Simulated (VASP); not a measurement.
# InGa2N3 (P1) in VASP: single point with PBEsol

Aim: the single point of InGa2N3 with PBEsol.

All numbers are computed with VASP 6.6.1; they aren't measurements. Logs are shortened: lines on timing, memory, paths and dates and some standing lists are left out, and cuts for length are marked.

**1. The cell of the first run**

The typed cell holds 12 atoms: a = 5.668 Å, b = 6.004 Å, c = 5.207 Å, α = 91.56°, β = 90.73°, γ = 57.36°.

**2. Single point, PBEsol (atoms moved at random and the cell strained at random)**

The input, INCAR:

```
SYSTEM = InGa2N3
ALGO = Normal
EDIFF = 1E-7
ENCUT = 520
GGA = PS
ISIF = 2
ISMEAR = 0
KPAR = 4
LASPH = .True.
LCHARG = .True.
LREAL = .False.
LVHAR = .True.
LWAVE = .False.
NBANDS = 66
NELM = 100
PREC = Accurate
SIGMA = 0.05
```

The input, KPOINTS:

```
k-points
0
Gamma
  6 6 6
  0 0 0
```

The input, POSCAR:

```
InGa2N3
1.0
    5.0194106885     -2.6329830928     -0.0344933438
    5.2154041781      2.9727811599     -0.0786539398
   -0.0609435102     -0.0412379928      5.2062302734
In Ga N
2 4 6
Direct
    0.3284960749      0.6702688614      0.9924822431
    0.6741638993      0.3254679178      0.4905295306
    0.0016884977      0.3360562108      0.9920615128
    0.6637266726      0.9942544466      0.9918330466
    0.9877869809      0.6688119199      0.4895602523
    0.3339526121      0.0111808648      0.4959834310
    0.0295159551      0.3370116895      0.3557136709
    0.6685593470      0.9736996200      0.3605360796
    0.9723433197      0.6645111726      0.8627801981
    0.3401222988      0.0253509985      0.8521246266
    0.3084670860      0.6905319742      0.3931324037
    0.6911772560      0.3028543238      0.8992650044
```

Potentials or basis: VASP PAW PBE potentials, release 64 (In_d, Ga_d, N).

Command:

```console
cat potpaw_PBE.64/In_d/POTCAR potpaw_PBE.64/Ga_d/POTCAR potpaw_PBE.64/N/POTCAR > POTCAR
mpirun -np 4 vasp_std > vasp.out
```

OUTCAR:

```text
SYSTEM = InGa2N3
   EDIFF = 1E-7
   ENCUT = 520
   GGA = PS
   ISIF = 2
   ISMEAR = 0
   LASPH = .True.
   LREAL = .False.
   NELM = 100
   PREC = Accurate

 ion  position               nearest neighbor table
   1  0.328  0.670  0.992-  11 2.09  12 2.10   9 2.14  10 2.31   4 3.17   3 3.21   2 3.23   5 3.24
                             5 3.25   2 3.26   6 3.29   6 3.35   4 3.37   3 3.38   3 3.39   4 3.43
   2  0.674  0.325  0.491-  11 2.12  12 2.13   7 2.18   8 2.22   6 3.15   3 3.20   1 3.23   3 3.23
                             4 3.25   1 3.26   5 3.28   5 3.34   4 3.34   6 3.35   5 3.37
   3  0.002  0.336  0.992-   7 1.90  12 1.93  10 1.95   9 2.02   2 3.20   1 3.21   2 3.23   1 3.38
                             1 3.39
   4  0.664  0.994  0.992-  10 1.88   9 1.91   8 1.93  12 2.01   1 3.17   2 3.25   2 3.34   1 3.37
                             1 3.43
   5  0.988  0.669  0.490-   8 1.88   9 1.95  11 1.96   7 1.98   1 3.24   1 3.25   2 3.28   2 3.34
                             2 3.37
   6  0.334  0.011  0.496-  10 1.85   8 1.93   7 1.93  11 2.06   2 3.15   1 3.29   2 3.35   1 3.35

   7  0.030  0.337  0.356-   3 1.90   6 1.93   5 1.98   2 2.18
   8  0.669  0.974  0.361-   5 1.88   4 1.93   6 1.93   2 2.22
   9  0.972  0.665  0.863-   4 1.91   5 1.95   3 2.02   1 2.14
  10  0.340  0.025  0.852-   6 1.85   4 1.88   3 1.95   1 2.31
  11  0.308  0.691  0.393-   5 1.96   6 2.06   1 2.09   2 2.12
  12  0.691  0.303  0.899-   3 1.93   4 2.01   1 2.10   2 2.13

  LATTYP: Found a triclinic cell.
 ALAT       =     7.7150019614
 B/A-ratio  =     0.6748864476
 C/A-ratio  =     1.2374401434
 COS(alpha) =     0.0019337574
 COS(beta)  =     0.6155222123
 COS(gamma) =     0.6866620061

  Lattice vectors:

 A1 = (   0.2569369998,   5.6470022455,  -5.2503908694)
 A2 = (   0.0609435102,   0.0412379928,  -5.2062302734)
 A3 = (  -4.8234171989,   8.2387473455,  -0.0096672522)

Analysis of symmetry for initial positions (statically):
=====================================================================
 Subroutine PRICEL returns:
 Original cell was already a primitive cell.

 Routine SETGRP: Setting up the symmetry group for a
 triclinic supercell.

 Subroutine GETGRP returns: Found  1 space group operations
 (whereof  1 operations were pure point group operations)
 out of a pool of  2 trial point group operations.

The static configuration has the point symmetry C_1 .

Analysis of symmetry for dynamics (positions and initial velocities):
=====================================================================
 Subroutine PRICEL returns:
 Original cell was already a primitive cell.

 Routine SETGRP: Setting up the symmetry group for a
 triclinic supercell.

 Subroutine GETGRP returns: Found  1 space group operations
 (whereof  1 operations were pure point group operations)
 out of a pool of  2 trial point group operations.

The dynamic configuration has the point symmetry C_1 .

 Subroutine INISYM returns: Found  1 space group operations
 (whereof  1 operations are pure point group operations),
 and found     1 'primitive' translations

----------------------------------------------------------------------------------------

                                     Primitive cell

  volume of cell :     149.1499

  direct lattice vectors                    reciprocal lattice vectors
     5.019410688 -2.632983093 -0.034493344     0.103746211 -0.182016862 -0.000227295
     5.215404178  2.972781160 -0.078653940     0.091916496  0.175193554  0.002463653
    -0.060943510 -0.041237993  5.206230273     0.002076003  0.001440830  0.192113273

  length of vectors
     5.668180786  6.003670128  5.206750267     0.209507675  0.197857255  0.192129892

  position of ions in fractional coordinates (direct lattice)
     0.328496075  0.670268861  0.992482243
     0.674163899  0.325467918  0.490529531
     0.001688498  0.336056211  0.992061513
     0.663726673  0.994254447  0.991833047
     0.987786981  0.668811920  0.489560252
     0.333952612  0.011180865  0.495983431
     0.029515955  0.337011690  0.355713671
     0.668559347  0.973699620  0.360536080
     0.972343320  0.664511173  0.862780198
     0.340122299  0.025350999  0.852124627
     0.308467086  0.690531974  0.393132404
     0.691177256  0.302854324  0.899265004

  ion indices of the primitive-cell ions
   primitive index   ion index
                 1           1
                 2           2
                 3           3
                 4           4
                 5           5
                 6           6
                 7           7
                 8           8
                 9           9
                10          10
                11          11
                12          12

----------------------------------------------------------------------------------------

 KPOINTS: k-points

Automatic generation of k-mesh.
 Grid dimensions read from file:
 generate k-points for:    6    6    6

 Generating k-lattice:

  Cartesian coordinates                     Fractional coordinates (reciprocal lattice)
     0.017291035 -0.030336144 -0.000037883     0.166666667  0.000000000  0.000000000
     0.015319416  0.029198926  0.000410609     0.000000000  0.166666667  0.000000000
     0.000346000  0.000240138  0.032018879     0.000000000  0.000000000  0.166666667

  Length of vectors
     0.034917946  0.032976209  0.032021649

  Shift w.r.t. Gamma in fractional coordinates (k-lattice)
     0.000000000  0.000000000  0.000000000

 Subroutine IBZKPT returns following result:
 ===========================================

 Found    112 irreducible k-points:

 Following reciprocal coordinates:
            Coordinates               Weight
  0.000000  0.000000  0.000000      1.000000
  0.166667  0.000000 -0.000000      2.000000
  0.333333 -0.000000  0.000000      2.000000
  0.500000 -0.000000  0.000000      1.000000
 -0.000000  0.166667  0.000000      2.000000
  0.166667  0.166667  0.000000      2.000000
[... 16 lines left out ...]
  0.333333 -0.000000  0.166667      2.000000
  0.500000  0.000000  0.166667      2.000000
 [... further k-points ...]
   k-points           NKPTS =    112   k-points in BZ     NKDIM =    112   number of bands    NBANDS=     66
   number of dos      NEDOS =    301   number of ions     NIONS =     12
   total plane-waves  NPLWV =  80640
   dimension x,y,z NGX =    42 NGY =   48 NGZ =   40
   dimension x,y,z NGXF=    84 NGYF=   96 NGZF=   80
   ions per type =               2   4   6
   NGX,Y,Z   is equivalent  to a cutoff of  12.32, 13.29, 12.77 a.u.
   NGXF,Y,Z  is equivalent  to a cutoff of  24.64, 26.58, 25.54 a.u.
 SYSTEM =  InGa2N3
   PREC   = accura    normal or accurate (medium, high low for compatibility)
   ISTART =      0    job   : 0-new  1-cont  2-samecut
   ICHARG =      2    charge: 1-file 2-atom 10-const
   ISPIN  =      1    spin polarized calculation?
   LNONCOLLINEAR =      F non collinear calculations
   LSORBIT =      F    spin-orbit coupling
   LASPH  =      T    aspherical Exc in radial PAW
   ENCUT  =  520.0 eV  38.22 Ry    6.18 a.u.  10.54 11.16  9.68*2*pi/ulx,y,z
   NELM   =    100;   NELMIN=  2; NELMDL= -5     # of ELM steps
   EDIFF  = 0.1E-06   stopping-criterion for ELM
   LREAL  =      F    real-space projection
   EDIFFG = 0.1E-05   stopping-criterion for IOM
   NSW    =      0    number of steps for IOM
   IBRION =     -1    ionic relax: 0-MD 1-quasi-New 2-CG
   NFREE  =      0    steps in history (QN), initial steepest desc. (CG)
   ISIF   =      2    stress and relaxation
   ISYM   =      2    0-nonsym 1-usesym 2-fastsym
   POTIM  = 0.5000    time-step for ionic-motion
   TEBEG  =    0.0;   TEEND  =   0.0 temperature during run
   PSTRESS=    0.0 pullay stress
   NELECT =     108.0000    total number of electrons
   NUPDOWN=      -1.0000    fix difference up-down
   EMIN   =  10.00;   EMAX   =-10.00  energy-range for DOS
   EFERMI =   0.00;   METHOD = LEGACY
   ISMEAR =     0;   SIGMA  =   0.05  broadening in eV -4-tet -1-fermi 0-gaus
   EFERMI_NEDOS =   21; number of points for ismear=-14 and -15
   IALGO  =     38    algorithm
   IMIX   =      4    mixing-type and parameters
     AMIX     =   0.40;   BMIX     =  1.00
     AMIX_MAG =   1.60;   BMIX_MAG =  1.00
  volume/ion in A,a.u.               =      12.43        83.88
  Fermi-wavevector in a.u.,A,eV,Ry     =   1.470083  2.778053 29.404133  2.161143
  Thomas-Fermi vector in A             =   2.585382
   LORBIT       =      0    0 simple, 1 ext, 2 COOP (PROOUT), +10 PAW based schemes
   GGA     = PS    functional components
   LHFCALC =     F    Hartree Fock is set to
   AEXX    =    0.0000 exact exchange contribution
   IVDW    =     0    specifies the selected vdW correction
   LEPSILON=     F    determine dielectric tensor
   LRPA    =     F    only Hartree local field effects (RPA)
 non-spin polarized calculation
 Gauss-broadening in eV      SIGMA  =   0.05
  energy-cutoff  :      520.00
  volume of cell :      149.15
 maximum number of plane-waves:      4038
   NGX = 21   NGY = 23   NGZ = 19

 number of electron     108.0000016 magnetization

 Free energy of the ion-electron system (eV)
  ---------------------------------------------------
  ext. energy  EPLUGINS =         0.00000000
  ---------------------------------------------------
  free energy    TOTEN  =       -74.88959010 eV

  energy without entropy =      -74.88959010  energy(sigma->0) =      -74.88959010

 E-fermi :   6.3360     XC(G=0): -11.6824

 val. band max:        6.1139962117   @ k =   0.0000   0.0000   0.0000
 cond. band min:       6.9550095868   @ k =   0.0000   0.0000   0.0000
 fundamental gap:      0.8410133751
 Fermi energy:         6.3360151821

 k-point     1 :       0.0000    0.0000    0.0000
  band No.  band energies     occupation
      1      -9.7402      2.00000
      2      -9.1988      2.00000
      3      -9.0034      2.00000
      4      -8.9785      2.00000
      5      -8.9736      2.00000
      6      -8.8995      2.00000
[... 1645 lines left out ...]
     65      13.3350      0.00000
     66      13.7639      0.00000

 [... further k-points ...]

------------------------ aborting loop because EDIFF is reached ----------------------------------------

  FORCE on cell =-STRESS in cart. coord.  units (eV):
  Direction    XX          YY          ZZ          XY          YZ          ZX
  --------------------------------------------------------------------------------------
  -------------------------------------------------------------------------------------
  Total       -6.4596782      6.0767172      9.4443803     -7.6909201      0.7699890      2.3911476
  in kB      -69.3902449     65.2764552    101.4520918    -82.6163184      8.2712675     25.6858493
  external PRESSURE =      32.4461007 kB  Pullay stress =       0.0000000 kB

 VOLUME and BASIS-vectors are now :
 -----------------------------------------------------------------------------
  energy-cutoff  :      520.00
  volume of cell :      149.15
      direct lattice vectors                 reciprocal lattice vectors
     5.019410688 -2.632983093 -0.034493344     0.103746211 -0.182016862 -0.000227295
     5.215404178  2.972781160 -0.078653940     0.091916496  0.175193554  0.002463653
    -0.060943510 -0.041237993  5.206230273     0.002076003  0.001440830  0.192113273

 POSITION                                       TOTAL-FORCE (eV/Angst)
 -----------------------------------------------------------------------------------
      5.08409      1.08671      5.10304         0.587985      0.914578     -0.702227
      5.05146     -0.82775      2.50496        -0.236892     -0.522774     -0.374586
      1.70068      0.95367      5.13841         0.581235     -0.166500     -0.457298
      8.45651      1.16722      5.06262         0.568905     -0.021972      0.120039
      8.41640     -0.63278      2.46209        -0.026458     -0.738503      0.222998
      1.70433     -0.86651      2.56981        -0.500928     -0.320454     -1.022779
      1.88413      0.90948      1.82440        -0.087666      0.349858      0.635739
      8.41204      1.11942      1.77739         0.350773      0.679461     -0.066367
      8.29370     -0.62030      4.40603        -0.399684     -0.539209     -0.221674
      1.78750     -0.85531      4.42263        -1.134603      0.311995      1.117524
      5.12577      1.22440      1.98178         0.572382      0.612165      0.763235
      4.99401     -0.95662      4.63412        -0.275048     -0.558647     -0.014603
 -----------------------------------------------------------------------------------
    total drift:                               -0.001154      0.000066      0.000296

  FREE ENERGIE OF THE ION-ELECTRON SYSTEM (eV)
  ---------------------------------------------------
  free  energy   TOTEN  =       -74.8895900995 eV

  energy  without entropy=      -74.8895900995  energy(sigma->0) =      -74.88959010
```

Run time: 7.3 min. Hardware: 4 MPI ranks of Intel Xeon Platinum 8259CL at 2.50GHz (Skylake/Cascade Lake), shared host; peak memory 0.86 GiB.

What came out:

- Free energy: -74.8896 eV
- Pressure: 3.2 GPa
- Largest force: 1.623 eV/Å
- Band gap on the k mesh: 0.84 eV

Forces in eV/Å, atoms in the order of the input:
```
In   0.588  0.915 -0.702
In  -0.237 -0.523 -0.375
Ga   0.581 -0.167 -0.457
Ga   0.569 -0.022  0.120
Ga  -0.026 -0.739  0.223
Ga  -0.501 -0.320 -1.023
N   -0.088  0.350  0.636
N    0.351  0.679 -0.066
N   -0.400 -0.539 -0.222
N   -1.135  0.312  1.118
N    0.572  0.612  0.763
N   -0.275 -0.559 -0.015
```

Stress tensor (GPa, compression positive):
```
-6.94 -8.26  2.57
-8.26  6.53  0.83
 2.57  0.83 10.15
```

Caveat: the cell differs from its parent crystal (atoms moved at random and the cell strained at random); the stress differs along the axes, from -7 to 10 GPa; the PAW data sets were made with another functional, which shifts forces and pressure a little; spin-orbit coupling is left out, which moves the levels of the heavy elements.
